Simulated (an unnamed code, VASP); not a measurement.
One calculation of Ni, two programs

```
Ni
1.0
     0.00000    1.71044    1.71044
     1.71044    0.00000    1.71044
     1.71044    1.71044    0.00000
Ni
1
Direct
  0.00000 0.00000 0.00000
```

Alike in both runs: task single point; functional LDA; k mesh 16 × 16 × 16; no spin polarisation.

```csv
,VASP,unnamed code
version,VASP 6.6.1,unnamed code
potentials or method,"VASP PAW LDA potentials, release 64 (Ni), cutoff 600 eV","plane waves (420 eV) with PAW, scalar-relativistic"
occupations,"methfessel-paxton of order 1, width 0.2 eV","cold, width 0.2 eV"
valence electrons in the cell,10,18
```

VASP gave:

```
pressure (GPa) : -0.7
```

Task: Which values does the unnamed code return?

Result: Pressure (GPa): -0.6.

LDA's correlation is that of Perdew and Zunger in VASP and of Perdew and Wang (1992) in the unnamed code. VASP's potentials hold 10 valence electrons a cell and the unnamed code's 18, so a difference there can come from the potentials and not from the codes.

How long it took:

- unnamed code: 0.89 s of wall time on 2 threads of an Arm Neoverse V1, started by `dft run input.yaml --threads 2 --pin off --max-ram 5120MiB --backend cpu --events-out ev --progress --plain --runs-dir out`.

Each time is that of a single run on a host shared with other jobs, which can slow it. A time includes anything else that the run computed. The unnamed code was a development build. These times show the scale of the cost.
